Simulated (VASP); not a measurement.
# Al6N in VASP: a series of runs, part 2 of 2

VASP 6.6.1.

## (3) Single point, PBE

INCAR reads:

```
SYSTEM = Al6N
ALGO     = Normal         ! electronic algorithm
DIPOL    = 0.5 0.5 0.293
EDIFF    = 1E-7           ! SCF threshold, eV
ENCUT    = 520            ! plane-wave cutoff, eV
GGA      = PE             ! functional
IDIPOL   = 3            
ISIF     = 2              ! what is computed and relaxed
ISMEAR   = 0              ! smearing method
LASPH    = .True.         ! aspherical terms in the spheres
LCHARG   = .False.        ! write CHGCAR
LDIPOL   = .True.       
LREAL    = .False.        ! projectors in reciprocal space
LWAVE    = .False.        ! write WAVECAR
NBANDS   = 36             ! bands
NELM     = 100            ! most SCF steps
PREC     = Accurate       ! precision mode
SIGMA    = 0.1            ! smearing width, eV
```

KPOINTS reads:

```
k-points
0
Gamma
  5 5 1
  0 0 0
```

POSCAR reads:

```
Al6N
1.0
    5.7143028096      0.0000000000      0.0000000000
    0.0000000000      5.7143028096      0.0000000000
    0.0000000000      0.0000000000     22.1750227687
Al N
12 2
Direct
    0.2500000000      0.2500000000      0.1803831293
    0.2500000000      0.7500000000      0.1803831293
    0.7500000000      0.2500000000      0.1803831293
    0.7500000000      0.7500000000      0.1803831293
    0.0000000000      0.0000000000      0.2744094920
    0.0000000000      0.5000000000      0.2744094920
    0.5000000000      0.0000000000      0.2744094920
    0.5000000000      0.5000000000      0.2744094920
    0.2500000000      0.2500000000      0.3686590473
    0.2500000000      0.7500000000      0.3686590473
    0.7500000000      0.2500000000      0.3686590473
    0.7500000000      0.7500000000      0.3686590473
    0.4037502879      0.5000000000      0.4047356732
    0.5962497121      0.5000000000      0.4047356732
```

Potentials or basis: VASP PAW PBE potentials, release 64 (Al, N).

The run is started by

```sh
cat potpaw_PBE.64/Al/POTCAR potpaw_PBE.64/N/POTCAR > POTCAR
mpirun -np 1 vasp_std > vasp.out
```

OUTCAR:

```text
SYSTEM = Al6N
   EDIFF = 1E-7
   ENCUT = 520
   GGA = PE
   ISIF = 2
   ISMEAR = 0
   LASPH = .True.
   LREAL = .False.
   NELM = 100
   PREC = Accurate

 ion  position               nearest neighbor table
   1  0.250  0.250  0.180-   2 2.86   3 2.86   2 2.86   3 2.86   7 2.90   8 2.90   5 2.90   6 2.90

   2  0.250  0.750  0.180-   1 2.86   4 2.86   1 2.86   4 2.86   7 2.90   8 2.90   5 2.90   6 2.90

   3  0.750  0.250  0.180-   1 2.86   4 2.86   4 2.86   1 2.86   7 2.90   8 2.90   5 2.90   6 2.90
[... 4 lines left out ...]
                            11 2.91  12 2.91   9 2.91  10 2.91
   6  0.000  0.500  0.274-   5 2.86   8 2.86   5 2.86   8 2.86   1 2.90   2 2.90   3 2.90   4 2.90
                            11 2.91  12 2.91   9 2.91  10 2.91
   7  0.500  0.000  0.274-   5 2.86   8 2.86   8 2.86   5 2.86   1 2.90   2 2.90   3 2.90   4 2.90
                            11 2.91  12 2.91   9 2.91  10 2.91
   8  0.500  0.500  0.274-   6 2.86   7 2.86   7 2.86   6 2.86   1 2.90   2 2.90   3 2.90   4 2.90
                            11 2.91  12 2.91   9 2.91  10 2.91
   9  0.250  0.250  0.369-  13 1.86  14 2.57  10 2.86  11 2.86  10 2.86  11 2.86   7 2.91   8 2.91
                             5 2.91   6 2.91
  10  0.250  0.750  0.369-  13 1.86  14 2.57   9 2.86  12 2.86   9 2.86  12 2.86   7 2.91   8 2.91
                             5 2.91   6 2.91
  11  0.750  0.250  0.369-  14 1.86  13 2.57   9 2.86  12 2.86  12 2.86   9 2.86   7 2.91   8 2.91
                             5 2.91   6 2.91
  12  0.750  0.750  0.369-  14 1.86  13 2.57  10 2.86  11 2.86  11 2.86  10 2.86   7 2.91   8 2.91
                             5 2.91   6 2.91
  13  0.404  0.500  0.405-  14 1.10  10 1.86   9 1.86  12 2.57  11 2.57
  14  0.596  0.500  0.405-  13 1.10  12 1.86  11 1.86  10 2.57   9 2.57

  LATTYP: Found a simple tetragonal cell.
 ALAT       =     5.7143028096
 C/A-ratio  =     3.8806173750

  Lattice vectors:

 A1 = (   5.7143028096,   0.0000000000,   0.0000000000)
 A2 = (   0.0000000000,   5.7143028096,   0.0000000000)
 A3 = (   0.0000000000,   0.0000000000,  22.1750227687)

Analysis of symmetry for initial positions (statically):
[... 180 lines left out ...]
  ---------------------------------------------------
  free energy    TOTEN  =       -55.15185750 eV

  energy without entropy =      -55.12983115  energy(sigma->0) =      -55.14084432

 E-fermi :  -0.6756     XC(G=0):  -3.8481

 val. band max:       -0.7089624671   @ k =   0.0000   0.0000   0.0000
 cond. band min:      -0.6465589544   @ k =   0.0000   0.2000   0.0000
 fundamental gap:      0.0624035127
 Fermi energy:        -0.6755519778

 k-point     1 :       0.0000    0.0000    0.0000
  band No.  band energies     occupation
      1     -25.3677      2.00000
      2     -12.9617      2.00000
      3     -11.4981      2.00000
      4     -10.6959      2.00000
      5     -10.0731      2.00000
      6      -8.6886      2.00000
[... 331 lines left out ...]
     34       2.4726      0.00000
     35       2.6011      0.00000
 [bands above 35 left out]

------------------------ aborting loop because EDIFF is reached ----------------------------------------

 vacuum level on the upper side and lower side of the slab       (xc-potential included)        -0.129         0.103

  FORCE on cell =-STRESS in cart. coord.  units (eV):
  Direction    XX          YY          ZZ          XY          YZ          ZX
  --------------------------------------------------------------------------------------
  -------------------------------------------------------------------------------------
  Total       22.3326174      0.1043395      2.7392974      0.0000000      0.0000000      0.0000000
  in kB       49.4150947      0.2308706      6.0612081      0.0000000      0.0000000      0.0000000
  external PRESSURE =      18.5690578 kB  Pullay stress =       0.0000000 kB

 VOLUME and BASIS-vectors are now :
 -----------------------------------------------------------------------------
  energy-cutoff  :      520.00
  volume of cell :      724.09
      direct lattice vectors                 reciprocal lattice vectors
     5.714302810  0.000000000  0.000000000     0.174999476  0.000000000  0.000000000
     0.000000000  5.714302810  0.000000000     0.000000000  0.174999476  0.000000000
     0.000000000  0.000000000 22.175022769     0.000000000  0.000000000  0.045095782

 POSITION                                       TOTAL-FORCE (eV/Angst)
 -----------------------------------------------------------------------------------
      1.42858      1.42858      4.00000         0.029640     -0.000545      0.025596
      1.42858      4.28573      4.00000         0.029640      0.000545      0.025596
      4.28573      1.42858      4.00000        -0.029640     -0.000545      0.025596
      4.28573      4.28573      4.00000        -0.029640      0.000545      0.025596
      0.00000      0.00000      6.08504         0.000000      0.000000     -0.098071
      0.00000      2.85715      6.08504         0.000000      0.000000      0.030809
      2.85715      0.00000      6.08504         0.000000      0.000000      0.280960
      2.85715      2.85715      6.08504         0.000000      0.000000     -0.584946
      1.42858      1.42858      8.17502        -1.742306     -1.676259     -0.702454
      1.42858      4.28573      8.17502        -1.742306      1.676259     -0.702454
      4.28573      1.42858      8.17502         1.742306     -1.676259     -0.702454
      4.28573      4.28573      8.17502         1.742306      1.676259     -0.702454
      2.30715      2.85715      8.97502       -20.850092      0.000000      1.539339
      3.40715      2.85715      8.97502        20.850092      0.000000      1.539339
 -----------------------------------------------------------------------------------
    total drift:                                0.000000      0.000000      0.000247

  FREE ENERGIE OF THE ION-ELECTRON SYSTEM (eV)
  ---------------------------------------------------
  free  energy   TOTEN  =       -55.1518574957 eV

  energy  without entropy=      -55.1298311483  energy(sigma->0) =      -55.14084432

 vacuum level on the upper side and lower side of the slab         3.477         3.713
```

OSZICAR:

```text
N       E                     dE             d eps       ncg     rms          rms(c)
DAV:   1     0.231265490022E+03    0.23127E+03   -0.14331E+04   680   0.900E+02
DAV:   2    -0.167943404761E+02   -0.24806E+03   -0.23658E+03   896   0.175E+02
DAV:   3    -0.594903627291E+02   -0.42696E+02   -0.40014E+02  1112   0.653E+01
DAV:   4    -0.614027592758E+02   -0.19124E+01   -0.18946E+01   792   0.156E+01
[... 17 lines left out ...]
DAV:  22    -0.551518458032E+02   -0.16612E-04   -0.76417E-07   716   0.164E-03    0.371E-04
DAV:  23    -0.551518551736E+02   -0.93703E-05   -0.45775E-07   620   0.121E-03    0.158E-04
DAV:  24    -0.551518570045E+02   -0.18310E-05   -0.64995E-08   620   0.565E-04    0.851E-05
DAV:  25    -0.551518574297E+02   -0.42515E-06   -0.14589E-08   508   0.296E-04    0.372E-05
DAV:  26    -0.551518574957E+02   -0.66001E-07   -0.81605E-09   516   0.177E-04
   1 F= -.55151857E+02 E0= -.55140844E+02  d E =-.220263E-01
```

stdout:

```text
POSCAR found type information on POSCAR AlN
 POSCAR found :  2 types and      14 ions
 scaLAPACK will be used
 LDA part: xc-table for (Slater+PW92), standard interpolation
 POSCAR, INCAR and KPOINTS ok, starting setup
 FFT: planning ... GRIDC
 FFT: planning ... GRID_SOFT
 FFT: planning ... GRID
 WAVECAR not read
 entering main loop
```

Run time: 8.9 min. Hardware: 1 thread of Intel Xeon Platinum 8259CL at 2.50GHz (Skylake/Cascade Lake), shared host; peak memory 0.71 GiB.

Results:

| Property | Result |
| --- | --- |
| Free energy | -55.1519 eV |
| Largest force | 20.907 eV/Å |
| Band gap on the k mesh | zero (bands 23 and 24 overlap by 0.58 eV) |

Forces in eV/Å, atoms in the order of the input:
```
Al    0.030  -0.001   0.026
Al    0.030   0.001   0.026
Al   -0.030  -0.001   0.026
Al   -0.030   0.001   0.026
Al    0.000   0.000  -0.098
Al    0.000   0.000   0.031
Al    0.000   0.000   0.281
Al    0.000   0.000  -0.585
Al   -1.742  -1.676  -0.702
Al   -1.742   1.676  -0.702
Al    1.742  -1.676  -0.702
Al    1.742   1.676  -0.702
N   -20.850   0.000   1.539
N    20.850   0.000   1.539
```

Caveat: the standard files for N, O and F lose accuracy on very short bonds.

## (4) Single point, PBE

INCAR reads:

```
PREC = Accurate
ENCUT = 520
EDIFF = 1E-6
ISMEAR = 0
SIGMA = 0.1
LREAL = False
LASPH = True
NELM = 100
ALGO = Fast
ISIF = 2
LWAVE = False
LCHARG = False
LDIPOL = True
IDIPOL = 3
DIPOL = 0.5 0.5 0.299
GGA = PE
NBANDS = 36
```

KPOINTS reads:

```
Automatic mesh
0
Gamma
  5 5 1
```

Changes to POSCAR since step 3:

```diff
@@ -20,3 +20,3 @@
     0.7500000000      0.7500000000      0.3686590473
-    0.4037502879      0.5000000000      0.4047356732
-    0.5962497121      0.5000000000      0.4047356732
+    0.2375007853      0.5000000000      0.4480276242
+    0.7624992147      0.5000000000      0.4480276242
```

The run is started by

```sh
cat potpaw_PBE.64/Al/POTCAR potpaw_PBE.64/N/POTCAR > POTCAR
mpirun -np 1 vasp_std > vasp.out
```

It took 9.2 min on 1 thread of Oxide Virtual Turin-like, shared host; peak memory 0.63 GiB.

The run converged. Its results:

| Property | Result |
| --- | --- |
| Free energy | -52.5373 eV |
| Largest force | 3.892 eV/Å |
| Band gap on the k mesh | zero (bands 23 and 24 overlap by 0.35 eV) |

Forces in eV/Å, atoms in the order of the input:
```
Al  -0.010  0.106  0.077
Al  -0.010 -0.106  0.077
Al   0.010  0.106  0.077
Al   0.010 -0.106  0.077
Al   0.000  0.000  0.174
Al   0.000  0.000  0.070
Al   0.000  0.000  0.151
Al   0.000  0.000  0.083
Al  -0.059  1.142  1.741
Al  -0.059 -1.142  1.741
Al   0.059  1.142  1.741
Al   0.059 -1.142  1.741
N   -0.353  0.000 -3.876
N    0.353  0.000 -3.876
```

Levels at points of the mesh, in eV from the Fermi level:
```
           k point  band 20  band 21  band 22  band 23  band 24  band 25  band 26  band 27
(0.00, 0.00, 0.00)    -1.18    -0.70    -0.46    -0.34    -0.25     0.04     0.32     0.54
```

## (5) Overview

| cell | gap on the mesh (eV) | largest force (eV/Å) |
| --- | --- | --- |
| as given, atomic positions A | none | 26.45 |
| as given, atomic positions B | none | 20.91 |
| as given, atomic positions C | none | 3.89 |

Alike in all rows: task single point; level PBE; potentials or basis VASP PAW PBE potentials, release 64 (Al, N); no spin polarisation; k mesh 5 × 5 × 1; cutoff (eV) 520; smearing gaussian 0.1 eV.

Caveats: the standard files for N, O and F lose accuracy on very short bonds (at least some runs).

Total energies depend on the potentials used, so only differences within one code and one set of settings carry meaning.

The gap in the log of VASP goes by the Fermi energy; the results here count the filled bands.